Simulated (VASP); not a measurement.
**Mg4C: relaxation of the atoms with PBE**

Mg4C, a slab with vacuum:

```
CELL_PARAMETERS angstrom
3.21007 0.00000 0.00000
-1.60503 2.78000 0.00000
0.00000 0.00000 23.21478
ATOMIC_POSITIONS crystal
Mg 0.66667 0.33333 0.17230
Mg 0.33333 0.66667 0.28296
Mg 0.66667 0.33333 0.39208
Mg 0.33333 0.66667 0.50463
C 0.33333 0.16667 0.56359
```

```
Program                             : VASP 6.6.1
Task                                : relaxation of the atoms
Functional                          : PBE
Potentials or basis                 : VASP PAW PBE potentials, release 64 (Mg, C)
Cutoff                              : 520 eV
k mesh                              : 9 × 9 × 1
Occupations                         : gaussian, width 0.1 eV
Spin                                : no spin polarisation
Dipole correction                   : yes
Atoms held fixed (from 0)           : [0, 1, 2, 3]
Further INCAR settings              : ALGO = Normal; EDIFF = 1e-07; NELMDL = -8; IBRION = 2; EDIFFG = -0.025; NSW = 36
Atoms held along some axes (from 0) : atom 4 along a and b
```

```json
{"Energy gained by relaxing": "0.5 meV/atom", "Ionic steps": "3", "Band gap on the k mesh": "zero (bands 6 and 7 overlap by 0.14 eV)"}
```

The path:
| step | energy change (eV) | largest force on free atoms (eV/Å) | pressure (GPa) |
| --- | --- | --- | --- |
| 1 | 0.0000 | 0.1584 | -0.35 |
| 2 | -0.0011 | 0.1235 | -0.39 |
| 3 | -0.0027 | 0.0204 | -0.51 |

Final structure:
```
Mg C
1.0
     3.21007    0.00000    0.00000
    -1.60503    2.78000    0.00000
     0.00000    0.00000   23.21478
Mg C
4 1
Cartesian
  1.6050 0.9267 4.0000
  0.0000 1.8533 6.5690
  1.6050 0.9267 9.1020
  0.0000 1.8533 11.7148
  0.8025 0.4633 13.1141
```

Levels at points of the mesh, in eV from the Fermi level:
```csv
k point,band 3,band 4,band 5,band 6,band 7,band 8,band 9,band 10
"(0.00, 0.00, 0.00)",-5.45,-3.90,-2.07,-0.57,1.42,1.54,2.12,3.32
```

Wall time 3.6 min on 1 thread of Oxide Virtual Turin-like Processor (shared host), peak memory 0.31 GiB.
